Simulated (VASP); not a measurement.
# InBiSe4: single point with PBE

InBiSe4:

```xyz
6
Lattice="-3.1770 3.4743 5.0518 3.1770 -3.4743 5.0518 3.1770 3.4743 -5.0518" Properties=species:S:1:pos:R:3 pbc="T T T"
In    0.0000    0.0000    0.0000
Bi    0.0000    3.4743    0.0000
Se    1.7621    1.7194    6.4605
Se   -1.7621    1.7194    3.6431
Se    1.4149    1.7549    1.4087
Se    4.9391    1.7549   -1.4087
```

```yaml
Program: VASP 6.6.1
Task: single point
Functional: PBE
Potentials_or_basis: VASP PAW PBE potentials, release 64 (In_d, Bi_d, Se)
Cutoff: 500 eV
k_mesh: 3 × 3 × 3
Occupations: gaussian, width 0.15 eV
Spin: no spin polarisation
```

```
Pressure               : 0.1 GPa
Largest force          : 0.049 eV/Å
Band gap on the k mesh : 0.43 eV (least direct gap 0.68 eV)
```

Forces on the atoms (eV/Å):
```
In   0.000  0.000  0.000
Bi   0.000  0.000  0.000
Se  -0.042  0.025  0.004
Se   0.042  0.025 -0.004
Se   0.042 -0.025  0.004
Se  -0.042 -0.025 -0.004
```

Stress tensor (GPa, compression positive):
```
 0.31  0.00  0.00
 0.00 -0.08  0.00
 0.00  0.00  0.19
```

Levels at points of the mesh, in eV from the valence-band top:
```csv
k point,band 23,band 24,band 25,band 26,band 27,band 28,band 29,band 30
"(0.00, 0.00, 0.00)",-0.89,-0.79,-0.14,0.00,0.68,2.31,2.96,4.00
```

Run time: 2.2 min on 1 thread of Intel Xeon 8481C, with other jobs on the host, peak memory 0.37 GiB.

Caveat: spin-orbit coupling is left out, which moves the levels of the heavy elements. A k mesh can miss the band edges.
